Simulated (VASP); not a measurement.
# ScAl3 (Pm-3m) in VASP: further runs

ScAl3 is run at these levels: LDA; tasks: single point, relaxation of cell and atoms.

Program: VASP 6.6.1. These are calculated values, not measurements. Logs are shortened: lines on timing, memory, paths and dates and some standing lists are left out, and cuts for length are marked.

**1. The cell of the first run**

Symmetry: Pm-3m, No. 221, cubic system. The conventional cell has a = 4.033 Å, b = 4.033 Å, c = 4.033 Å, α = 90.00°, β = 90.00°, γ = 90.00°. Al (site symmetry 4/mmm) has 8 Al at 2.85 Å and 4 Sc at 2.85 Å within 3.8 Å. Sc (site symmetry m-3m) has 12 Al at 2.85 Å within 3.8 Å.

**2. Single point, LDA**

The input, INCAR:

```
PREC = Accurate
ENCUT = 520
EDIFF = 1E-6
ISMEAR = 0
SIGMA = 0.1
LREAL = False
LASPH = True
NELM = 100
ALGO = Fast
ISIF = 2
LWAVE = False
LCHARG = False
GGA = CA
NBANDS = 18
```

The input, KPOINTS:

```
regular mesh
0
Gamma
  4 4 4
```

The input, POSCAR:

```
ScAl3
1.0
    4.0325600306      0.0000000000      0.0000000000
    0.0000000000      4.0325600306      0.0000000000
    0.0000000000      0.0000000000      4.0325600306
Al Sc
3 1
Direct
    0.0000000000      0.5000000000      0.5000000000
    0.5000000000      0.0000000000      0.5000000000
    0.5000000000      0.5000000000      0.0000000000
    0.0000000000      0.0000000000      0.0000000000
```

Potentials or basis: VASP PAW LDA potentials, release 64 (Al, Sc_sv).

The run is started by

```sh
cat potpaw_LDA.64/Al/POTCAR potpaw_LDA.64/Sc_sv/POTCAR > POTCAR
mpirun -np 1 vasp_std > vasp.out
```

OUTCAR:

```text
PREC = Accurate
   ENCUT = 520
   EDIFF = 1E-6
   ISMEAR = 0
   LREAL = False
   LASPH = True
   NELM = 100
   ISIF = 2
   GGA = CA

 ion  position               nearest neighbor table
   1  0.000  0.500  0.500-   2 2.85   3 2.85   4 2.85   3 2.85   4 2.85   2 2.85   4 2.85   4 2.85
                             2 2.85   3 2.85   3 2.85   2 2.85
   2  0.500  0.000  0.500-   1 2.85   3 2.85   4 2.85   3 2.85   4 2.85   1 2.85   3 2.85   3 2.85
                             1 2.85   4 2.85   4 2.85   1 2.85
   3  0.500  0.500  0.000-   1 2.85   2 2.85   4 2.85   1 2.85   2 2.85   2 2.85   4 2.85   2 2.85
                             1 2.85   4 2.85   1 2.85   4 2.85
   4  0.000  0.000  0.000-   1 2.85   2 2.85   3 2.85   1 2.85   2 2.85   1 2.85   3 2.85   1 2.85
                             2 2.85   3 2.85   2 2.85   3 2.85

  LATTYP: Found a simple cubic cell.
 ALAT       =     4.0325600306

  Lattice vectors:

 A1 = (   4.0325600306,   0.0000000000,   0.0000000000)
 A2 = (   0.0000000000,   4.0325600306,   0.0000000000)
 A3 = (   0.0000000000,   0.0000000000,   4.0325600306)

Analysis of symmetry for initial positions (statically):
=====================================================================
 Subroutine PRICEL returns:
 Original cell was already a primitive cell.

 Routine SETGRP: Setting up the symmetry group for a
 simple cubic supercell.

 Subroutine GETGRP returns: Found 48 space group operations
 (whereof 48 operations were pure point group operations)
 out of a pool of 48 trial point group operations.

The static configuration has the point symmetry O_h .

Analysis of symmetry for dynamics (positions and initial velocities):
=====================================================================
 Subroutine PRICEL returns:
 Original cell was already a primitive cell.

 Routine SETGRP: Setting up the symmetry group for a
 simple cubic supercell.

 Subroutine GETGRP returns: Found 48 space group operations
 (whereof 48 operations were pure point group operations)
 out of a pool of 48 trial point group operations.

The dynamic configuration has the point symmetry O_h .

 Subroutine INISYM returns: Found 48 space group operations
 (whereof 48 operations are pure point group operations),
 and found     1 'primitive' translations

----------------------------------------------------------------------------------------

                                     Primitive cell

[... 80 lines left out ...]
   LREAL  =      F    real-space projection
   EDIFFG = 0.1E-04   stopping-criterion for IOM
   NSW    =      0    number of steps for IOM
   IBRION =     -1    ionic relax: 0-MD 1-quasi-New 2-CG
   NFREE  =      0    steps in history (QN), initial steepest desc. (CG)
   ISIF   =      2    stress and relaxation
   ISYM   =      2    0-nonsym 1-usesym 2-fastsym
   POTIM  = 0.5000    time-step for ionic-motion
   TEBEG  =    0.0;   TEEND  =   0.0 temperature during run
   PSTRESS=    0.0 pullay stress
   NELECT =      20.0000    total number of electrons
   NUPDOWN=      -1.0000    fix difference up-down
   EMIN   =  10.00;   EMAX   =-10.00  energy-range for DOS
   EFERMI =   0.00;   METHOD = LEGACY
   ISMEAR =     0;   SIGMA  =   0.10  broadening in eV -4-tet -1-fermi 0-gaus
   EFERMI_NEDOS =   21; number of points for ismear=-14 and -15
   IALGO  =     68    algorithm
   IMIX   =      4    mixing-type and parameters
     AMIX     =   0.40;   BMIX     =  1.00
     AMIX_MAG =   1.60;   BMIX_MAG =  1.00
  volume/ion in A,a.u.               =      16.39       110.63
  Fermi-wavevector in a.u.,A,eV,Ry     =   1.101972  2.082426 16.522137  1.214343
  Thomas-Fermi vector in A             =   2.238408
   LORBIT       =      0    0 simple, 1 ext, 2 COOP (PROOUT), +10 PAW based schemes
   GGA     = CA    functional components
   LHFCALC =     F    Hartree Fock is set to
   AEXX    =    0.0000 exact exchange contribution
   IVDW    =     0    specifies the selected vdW correction
   LEPSILON=     F    determine dielectric tensor
   LRPA    =     F    only Hartree local field effects (RPA)
 non-spin polarized calculation
 RMM-DIIS sequential band-by-band and
 Gauss-broadening in eV      SIGMA  =   0.10
  energy-cutoff  :      520.00
  volume of cell :       65.58
 maximum number of plane-waves:      1791
 NGX is ok and might be reduce to    30
   NGX = 15   NGY = 15   NGZ = 15

 number of electron      20.0000003 magnetization

 Free energy of the ion-electron system (eV)
  ---------------------------------------------------
  ext. energy  EPLUGINS =         0.00000000
  ---------------------------------------------------
  free energy    TOTEN  =       -21.16658776 eV

  energy without entropy =      -21.14575949  energy(sigma->0) =      -21.15617363

 E-fermi :   7.4611     XC(G=0): -10.7692

 val. band max:        7.4510349413   @ k =   0.5000   0.2500   0.2500
 cond. band min:       7.5394444774   @ k =   0.2500   0.2500   0.0000
 fundamental gap:      0.0884095361
 Fermi energy:         7.4611199691

 k-point     1 :       0.0000    0.0000    0.0000
  band No.  band energies     occupation
      1     -40.8078      2.00000
      2     -19.8739      2.00000
      3     -19.8739      2.00000
      4     -19.8739      2.00000
      5      -2.7704      2.00000
      6       4.7382      2.00000
[... 187 lines left out ...]
      5       2.5553      2.00000
      6       2.5553      2.00000
[... 10 lines left out ...]
     17      11.6218      0.00000
     18      18.6750      0.00000

------------------------ aborting loop because EDIFF is reached ----------------------------------------

  FORCE on cell =-STRESS in cart. coord.  units (eV):
  Direction    XX          YY          ZZ          XY          YZ          ZX
  --------------------------------------------------------------------------------------
  -------------------------------------------------------------------------------------
  Total        0.0564731      0.0564731      0.0564731      0.0000000     -0.0000000     -0.0000000
  in kB        1.3797784      1.3797784      1.3797784      0.0000000     -0.0000000     -0.0000000
  external PRESSURE =       1.3797784 kB  Pullay stress =       0.0000000 kB

 VOLUME and BASIS-vectors are now :
 -----------------------------------------------------------------------------
  energy-cutoff  :      520.00
  volume of cell :       65.58
      direct lattice vectors                 reciprocal lattice vectors
     4.032560031  0.000000000  0.000000000     0.247981429  0.000000000  0.000000000
     0.000000000  4.032560031  0.000000000     0.000000000  0.247981429  0.000000000
     0.000000000  0.000000000  4.032560031     0.000000000  0.000000000  0.247981429

 POSITION                                       TOTAL-FORCE (eV/Angst)
 -----------------------------------------------------------------------------------
      0.00000      2.01628      2.01628         0.000000      0.000000      0.000000
      2.01628      0.00000      2.01628         0.000000      0.000000      0.000000
      2.01628      2.01628      0.00000         0.000000      0.000000      0.000000
      0.00000      0.00000      0.00000         0.000000      0.000000      0.000000
 -----------------------------------------------------------------------------------
    total drift:                               -0.000000     -0.000000      0.000000

  FREE ENERGIE OF THE ION-ELECTRON SYSTEM (eV)
  ---------------------------------------------------
  free  energy   TOTEN  =       -21.1665877595 eV

  energy  without entropy=      -21.1457594944  energy(sigma->0) =      -21.15617363
```

OSZICAR:

```text
N       E                     dE             d eps       ncg     rms          rms(c)
DAV:   1     0.111708567570E+03    0.11171E+03   -0.80321E+03   360   0.101E+03
DAV:   2    -0.175708886080E+02   -0.12928E+03   -0.12567E+03   376   0.305E+02
DAV:   3    -0.220915550154E+02   -0.45207E+01   -0.43815E+01   592   0.569E+01
DAV:   4    -0.221517668044E+02   -0.60212E-01   -0.59992E-01   568   0.626E+00
DAV:   5    -0.221528261015E+02   -0.10593E-02   -0.10592E-02   528   0.644E-01    0.954E+00
RMM:   6    -0.211285460701E+02    0.10243E+01   -0.16986E+00   383   0.157E+01    0.301E+00
RMM:   7    -0.212182813425E+02   -0.89735E-01   -0.18912E+00   513   0.589E+00    0.162E+00
RMM:   8    -0.211719521257E+02    0.46329E-01   -0.18079E-01   411   0.556E+00    0.185E+00
RMM:   9    -0.211719850183E+02   -0.32893E-04   -0.76583E-02   479   0.292E+00    0.614E-01
RMM:  10    -0.211660913720E+02    0.58936E-02   -0.32678E-02   463   0.174E+00    0.156E-01
RMM:  11    -0.211665699790E+02   -0.47861E-03   -0.59876E-03   491   0.425E-01    0.977E-02
RMM:  12    -0.211667858546E+02   -0.21588E-03   -0.10978E-03   530   0.230E-01    0.847E-02
RMM:  13    -0.211665703208E+02    0.21553E-03   -0.47075E-04   498   0.225E-01    0.285E-02
RMM:  14    -0.211665857378E+02   -0.15417E-04   -0.20694E-04   519   0.661E-02    0.146E-02
RMM:  15    -0.211665870883E+02   -0.13505E-05   -0.17424E-05   447   0.333E-02    0.145E-02
RMM:  16    -0.211665877595E+02   -0.67122E-06   -0.58641E-06   382   0.262E-02
   1 F= -.21166588E+02 E0= -.21156174E+02  d E =-.208283E-01
```

It took 9.8 s on 1 thread of AMD EPYC 7R13 (Zen 3), shared host; peak memory 0.11 GiB.

What came out:

| Property | Result |
| --- | --- |
| Free energy | -21.1666 eV |
| Pressure | 0.1 GPa |
| Band gap on the k mesh | zero (bands 10 and 11 overlap by 3.95 eV) |

Caveat: the k points lie up to 0.39 Å⁻¹ apart, too coarse for converged energies and pressures of a metal.

**3. Relaxation of cell and atoms, LDA**

This run uses another cell than the first one, of 17.23 Å³/atom.

The input, INCAR:

```
SYSTEM = ScAl3
  PREC = Accurate
  ENCUT = 600
  EDIFF = 1E-7
  ISMEAR = 0
  SIGMA = 0.1
  LREAL = .False.
  LASPH = .True.
  NELM = 100
  ALGO = Fast
  ISIF = 3
  LWAVE = .False.
  LCHARG = .False.
  GGA = CA
  IBRION = 2
  NSW = 80
  EDIFFG = -0.003
```

The input, KPOINTS:

```
Automatic mesh
0
Gamma
  4 4 4
  0 0 0
```

The input, POSCAR:

```
ScAl3
1.0
    4.1000000000      0.0000000000      0.0000000000
    0.0000000000      4.1000000000      0.0000000000
    0.0000000000      0.0000000000      4.1000000000
Al Sc
3 1
Direct
    0.0000000000      0.5000000000      0.5000000000
    0.5000000000      0.0000000000      0.5000000000
    0.5000000000      0.5000000000      0.0000000000
    0.0000000000      0.0000000000      0.0000000000
```

Potentials or basis: VASP PAW LDA potentials, release 64 (Al, Sc_sv).

The run is started by

```sh
cat potpaw_LDA.64/Al/POTCAR potpaw_LDA.64/Sc_sv/POTCAR > POTCAR
mpirun -np 1 vasp_std > vasp.out
```

Wall time 41 s (1 thread of AMD EPYC 7R13 (Zen 3), shared host); peak memory 0.15 GiB.

The run converged. Its results:

```yaml
Free_energy: -21.1671 eV
Relaxed_volume: 16.42 Å³/atom
Relaxed_cell: a = 4.035 Å, b = 4.035 Å, c = 4.035 Å, α = 90.00°, β = 90.00°, γ = 90.00°
Space_group_after_relaxing_to_0.1_Å: Pm-3m (No. 221)
Energy_gained_by_relaxing: 10.5 meV/atom
Ionic_steps: 3
Pressure_after_relaxing: 0.0 GPa
Band_gap_on_the_k_mesh: zero (bands 10 and 11 overlap by 3.94 eV)
```

The path:
| step | energy change (eV) | largest force (eV/Å) | pressure (GPa) | volume (Å³) |
| --- | --- | --- | --- | --- |
| 1 | 0.0000 | 0.0000 | -3.95 | 68.92 |
| 2 | -0.0380 | 0.0000 | 1.37 | 64.77 |
| 3 | -0.0419 | 0.0000 | 0.00 | 65.69 |

Final structure:
```
CELL_PARAMETERS angstrom
4.03482 0.00000 0.00000
0.00000 4.03482 0.00000
0.00000 0.00000 4.03482
ATOMIC_POSITIONS crystal
Al 0.00000 0.50000 0.50000
Al 0.50000 0.00000 0.50000
Al 0.50000 0.50000 0.00000
Sc 0.00000 0.00000 0.00000
```

Levels at points of the mesh, in eV from the Fermi level:
```tsv
k point	band 6	band 7	band 8	band 9	band 10	band 11	band 12	band 13	band 14
(0.00, 0.00, 0.00)	-2.72	-2.72	-1.82	-1.82	-1.82	1.26	1.26	1.26	1.27
(0.50, 0.00, 0.00)	-7.46	-1.80	-1.80	-1.59	0.97	1.06	1.06	1.38	1.61
(0.50, 0.50, 0.00)	-5.69	-5.69	-4.45	-0.61	-0.61	1.21	1.37	2.08	3.54
(0.50, 0.50, 0.50)	-4.90	-4.90	-4.59	-2.97	-2.97	-2.97	1.02	2.61	2.61
```

Caveat: the k points lie up to 0.39 Å⁻¹ apart in the final cell, too coarse for converged energies and pressures of a metal.

The gap in the log of VASP goes by the Fermi energy; the results here count the filled bands.